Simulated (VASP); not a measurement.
A run of VASP 6.6.1 is set up as follows.

The input INCAR:

```
SYSTEM = Li2AlO
ALGO = Normal ; EDIFF = 1E-6
ENCUT = 750 ; GGA = PE
GGA_COMPAT = .FALSE. ; ISIF = 2
ISMEAR = 0 ; LASPH = .TRUE.
LCHARG = .FALSE. ; LREAL = .FALSE.
LWAVE = .FALSE. ; NBANDS = 25
NELM = 120 ; PREC = Accurate
SIGMA = 0.2
```

Contents of KPOINTS:

```
k-points
0
G
  6 6 2
  0 0 0
```

Contents of POSCAR:

```
Li2AlO
1.0
    2.9959414688      0.0000000000      0.0000000000
   -1.4979707344      2.5945614202      0.0000000000
    0.0000000000      0.0000000000     13.5514152039
Li Al O
4 2 2
Direct
    0.6666666667      0.3333333333      0.5541992944
    0.3333333333      0.6666666667      0.4458007056
    0.3333333333      0.6666666667      0.0541992944
    0.6666666667      0.3333333333      0.9458007056
    0.6666666667      0.3333333333      0.2500000000
    0.3333333333      0.6666666667      0.7500000000
    0.0000000000      0.0000000000      0.5000000000
    0.0000000000      0.0000000000      0.0000000000
```

Potentials or basis: VASP PAW PBE potentials, release 64 (Li_sv, Al, O).

Run with:

```sh
$ cat potpaw_PBE.64/Li_sv/POTCAR potpaw_PBE.64/Al/POTCAR potpaw_PBE.64/O/POTCAR > POTCAR
$ mpirun -np 1 vasp_std > vasp.out
```

Task: What does it give for the pressure?

Result: 0.4 GPa.

Task: Predict the largest force.

Result: 0.015 eV/Å.

Task: Estimate the band gap on the k mesh.

Result: Zero (bands 15 and 16 overlap by 2.07 eV).

Forces in eV/Å, atoms in the order of the input:
```
Li   0.000  0.000  0.015
Li   0.000  0.000 -0.015
Li   0.000  0.000  0.015
Li   0.000  0.000 -0.015
Al   0.000  0.000  0.000
Al   0.000  0.000  0.000
O    0.000  0.000  0.000
O    0.000  0.000  0.000
```

Caveat: the k points lie up to 0.40 Å⁻¹ apart, too coarse for converged energies and pressures of a metal.

Time and hardware: the PBE single point behind this (8 atoms in its input) needed 70 s on one MPI rank of Intel Xeon 8481C. The host was shared with other jobs, which can slow a run.
